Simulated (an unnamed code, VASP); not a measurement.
## Two plane-wave programs on KBr

File INCAR:

```
PREC     = Accurate       # precision mode
ENCUT    = 520            # plane-wave cutoff, eV
EDIFF    = 1E-6           # SCF threshold, eV
ISMEAR   = 0              # smearing method
SIGMA    = 0.05           # smearing width, eV
LREAL    = F              # projectors in reciprocal space
LASPH    = T              # aspherical terms in the spheres
NELM     = 60             # most SCF steps
ALGO     = Normal         # electronic algorithm
ISIF     = 2              # what is computed and relaxed
LWAVE    = F              # write WAVECAR
LCHARG   = F              # write CHGCAR
GGA      = PE             # functional
NBANDS   = 15             # bands
```

Contents of KPOINTS:

```
Automatic mesh
0
Gamma
  6 6 6
```

Contents of POSCAR:

```
KBr
1.0
    0.0000000000      3.2925000000      3.2925000000
    3.2925000000      0.0000000000      3.2925000000
    3.2925000000      3.2925000000      0.0000000000
K Br
1 1
Direct
   -0.0455580866      0.0455580866     -0.0455580866
    0.5000000000      0.5000000000      0.5000000000
```

Input for the unnamed code:

```yaml
crystal:
  lattice:
    - [0.0, 3.2925, 3.2925]
    - [3.2925, 0.0, 3.2925]
    - [3.2925, 3.2925, 0.0]
  atoms:
    - { symbol: K, position: [-0.0455580866, 0.0455580866, -0.0455580866] }
    - { symbol: Br, position: [0.5, 0.5, 0.5] }
basis:
  ecutwfc: 420
kpoints:
  mp_grid: { grid: [6, 6, 6] }
hamiltonian:
  xc: pbe
scf:
  occupations: { method: gaussian, width: 0.05 }
output:
  forces: true
  stress: true
  eigenvalues: true
```

Alike in both runs: task single point; functional PBE; k mesh 6 × 6 × 6; occupations gaussian, width 0.05 eV; no spin polarisation.

```csv
,VASP,unnamed code
version,VASP 6.6.1,unnamed code
potentials or method,"VASP PAW PBE potentials, release 64 (K_sv, Br)","scalar-relativistic, plane waves, PAW"
plane-wave cutoff (eV),520,420
valence electrons in the cell,16,16
```

|  | VASP | unnamed code | unnamed code less VASP |
| --- | --- | --- | --- |
| gap on the k mesh at the Fermi level (eV) | 4.48 | 4.48 | +0.002 |
| least direct gap on the mesh (eV) | 4.48 | 4.48 | +0.002 |
| pressure (GPa) | 1.4 | 1.4 | -0.05 |
| traceless stress, the component that is largest in VASP (GPa) | 1.37 | 1.35 | -0.021 |
| rms of the force components (eV/Å) | 0.285 | 0.281 | -0.0042 |

Atom by atom the forces differ by 0.004 eV/Å (rms over components).

Cost of the runs:

|  | unnamed code | VASP |
| --- | --- | --- |
| wall time | 3.1 s | not given |
| run on | 1 thread | 1 core |
| processor | not recorded | Intel Xeon Platinum 8375C (Ice Lake) |
| launch command | `dft run input.yaml --threads 1 --pin off --max-ram 1228MiB --backend cpu --events-out ev --progress --plain --runs-dir out` | `mpirun -np 1 vasp_std > vasp.out` |

Each run was timed once on a host shared with other jobs, which can slow it. A run may also have computed things that aren't shown. The unnamed code was a development build. These times show the scale of the cost.
